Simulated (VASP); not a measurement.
Input of a VASP 6.6.1 run:

INCAR

```
SYSTEM = Pd2PtS3
PREC = Accurate
ENCUT = 520
EDIFF = 1E-6
ISMEAR = 0
SIGMA = 0.1
LREAL = .False.
LASPH = .True.
NELM = 80
ALGO = Normal
ISIF = 2
LWAVE = .False.
LCHARG = .False.
GGA = PE
NBANDS = 33
```

File KPOINTS:

```
regular mesh
0
Gamma
  4 4 4
  0 0 0
```

File POSCAR:

```
Pd2PtS3
1.0
   -2.3995244245      2.3995244245      4.6227802688
    2.3995244245     -2.3995244245      4.6227802688
    2.3995244245      2.3995244245     -4.6227802688
Pd Pt S
2 1 3
Direct
    0.7500000000      0.2500000000      0.5000000000
    0.2500000000      0.7500000000      0.5000000000
    0.5000000000      0.5000000000      0.0000000000
    0.5000000000      0.0000000000      0.5000000000
    0.0000000000      0.5000000000      0.5000000000
    0.0000000000      0.0000000000      0.0000000000
```

Potentials or basis: VASP PAW PBE potentials, release 64 (Pd, Pt, S).

Launch:

```console
$ cat potpaw_PBE.64/Pd/POTCAR potpaw_PBE.64/Pt/POTCAR potpaw_PBE.64/S/POTCAR > POTCAR
$ mpirun -np 1 vasp_std > vasp.out
```

Predict the pressure.

-0.1 GPa.

Predict the band gap on the k mesh.

zero (bands 24 and 25 overlap by 0.82 eV).

Stress tensor (GPa, compression positive):
```
-0.16  0.00  0.00
 0.00 -0.16  0.00
 0.00  0.00  0.09
```

Caveat: the k points lie up to 0.37 Å⁻¹ apart, too coarse for converged energies and pressures of a metal; spin-orbit coupling is left out, which moves the levels of the heavy elements.

Cost: the PBE single point behind this (6 atoms in its input) needed 40 s on one MPI rank of Intel Xeon 6975P-C (Granite Rapids). The host was shared with other jobs.
